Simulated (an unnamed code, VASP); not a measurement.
**SnSe2: VASP beside the unnamed code**

INCAR

```
SYSTEM = SnSe2
PREC = Accurate
ENCUT = 500
EDIFF = 1E-6
ISMEAR = 0
SIGMA = 0.01
LREAL = .False.
LASPH = .True.
NELM = 120
ALGO = Normal
ISIF = 2
LWAVE = .False.
LCHARG = .True.
GGA = PS
LELF = .True.
LVHAR = .True.
NBANDS = 20
GGA_COMPAT = .False.
```

The input KPOINTS:

```
regular mesh
0
Gamma
  6 6 2
  0 0 0
```

Contents of POSCAR:

```
SnSe2
1.0
    3.8251638426      0.0000000000      0.0000000000
   -1.9125819213      3.3126890613      0.0000000000
    0.0000000000      0.0000000000      6.2270560849
Sn Se
1 2
Direct
    0.0000000000      0.0000000000      0.0000000000
    0.3333333333      0.6666666667      0.2530760455
    0.6666666667      0.3333333333      0.7469239545
```

Input for the unnamed code:

```yaml
crystal:
  lattice:
    - [3.8251638426, 0.0, 0.0]
    - [-1.9125819213, 3.3126890613, 0.0]
    - [0.0, 0.0, 6.2270560849]
  atoms:
    - { symbol: Sn, position: [0.0, 0.0, 0.0] }
    - { symbol: Se, position: [0.3333333333, 0.6666666667, 0.2530760455] }
    - { symbol: Se, position: [0.6666666667, 0.3333333333, 0.7469239545] }
kpoints:
  mp_grid: { grid: [6, 6, 2] }
hamiltonian:
  xc: pbesol
scf:
  occupations: { method: fixed }
output:
  optics:
    e_range: [0, 10]
    de: 0.05
    sigma: 0.4
    scissors: 0
    scheme: fermi_dirac
    bands: { spectra_wanted_up_to: 10 }
```

Alike in both runs: task single point; functional PBEsol; k mesh 6 × 6 × 2; no spin polarisation.

```csv
,VASP,unnamed code
version,VASP 6.6.1,unnamed code
potentials or method,"VASP PAW PBE potentials, release 64 (Sn_d, Se)","plane waves, PAW"
plane-wave cutoff (eV),500,420
occupations,"gaussian, width 0.01 eV",fixed
valence electrons in the cell,26,46
```

```csv
,VASP,unnamed code,unnamed code less VASP
gap on the k mesh at the Fermi level (eV),0.72,0.72,+0.001
```

VASP's potentials were made for PBE, not for PBEsol. VASP's potentials hold 26 valence electrons a cell and the unnamed code's 46, so a difference there can come from the potentials and not from the codes.

The k mesh is coarse, so the values compare programs but aren't converged.

Time and hardware:

|  | VASP | unnamed code |
| --- | --- | --- |
| wall time | not given | 17 s |
| run on | 1 core | 4 threads |
| processor | Intel Xeon 8259CL | Arm Neoverse V2 |
| launch command | `mpirun -np 1 vasp_std > vasp.out` | `dft run input.yaml --threads 4 --pin off --max-ram 3686MiB --backend cpu --events-out ev --progress --plain --runs-dir out` |

Each run was timed once on a shared host, so it is rough. A time includes anything else that the run computed. The unnamed code was a development build.
